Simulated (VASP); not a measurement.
Wanted: the native input for a VASP 6.6.1 run.

```yaml
Task: single point
Functional: PBEsol
Potentials_or_basis: VASP PAW PBE potentials, release 64 (Sn_d, Te)
Cutoff: 500 eV
k_mesh: 8 × 8 × 8
Occupations: fermi-dirac, width 0.02 eV
Spin: no spin polarisation
Dipole_correction: no
Further_INCAR_settings: ALGO = Normal; EDIFF = 1e-06; NBANDS = 17
```

The structure of SnTe lies in POSCAR:

```
SnTe
1.0
    0.0000000000      3.1442515324      3.1442515324
    3.1442515324      0.0000000000      3.1442515324
    3.1442515324      3.1442515324      0.0000000000
Sn Te
1 1
Direct
    0.0000000000      0.0000000000      0.0000000000
    0.5000000000      0.5000000000      0.5000000000
```

One way to write it, as run:

INCAR

```
SYSTEM = SnTe
ALGO = Normal
EDIFF = 1E-6
ENCUT = 500
GGA = PS
GGA_COMPAT = .False.
ISIF = 2
ISMEAR = -1
LASPH = .True.
LCHARG = .True.
LELF = .True.
LREAL = .False.
LVHAR = .True.
LWAVE = .False.
NBANDS = 17
NELM = 120
PREC = Accurate
SIGMA = 0.02
```

KPOINTS

```
k-points
0
Gamma
  8 8 8
  0 0 0
```

Potentials or basis: VASP PAW PBE potentials, release 64 (Sn_d, Te).

Launch:

```bash
$ cat potpaw_PBE.64/Sn_d/POTCAR potpaw_PBE.64/Te/POTCAR > POTCAR
$ mpirun -np 1 vasp_std > vasp.out
```

Results of the run:

* Pressure: 0.0 GPa
* Band gap on the k mesh: 0.16 eV

Caveat: semilocal functionals underestimate gaps, and a narrow one can read as zero; the PAW data sets were made with another functional, which shifts forces and pressure a little; spin-orbit coupling is left out, which moves the levels of the heavy elements.

Run time: 17 s on 1 thread of Intel Xeon 8481C (shared host), peak memory 0.19 GiB.
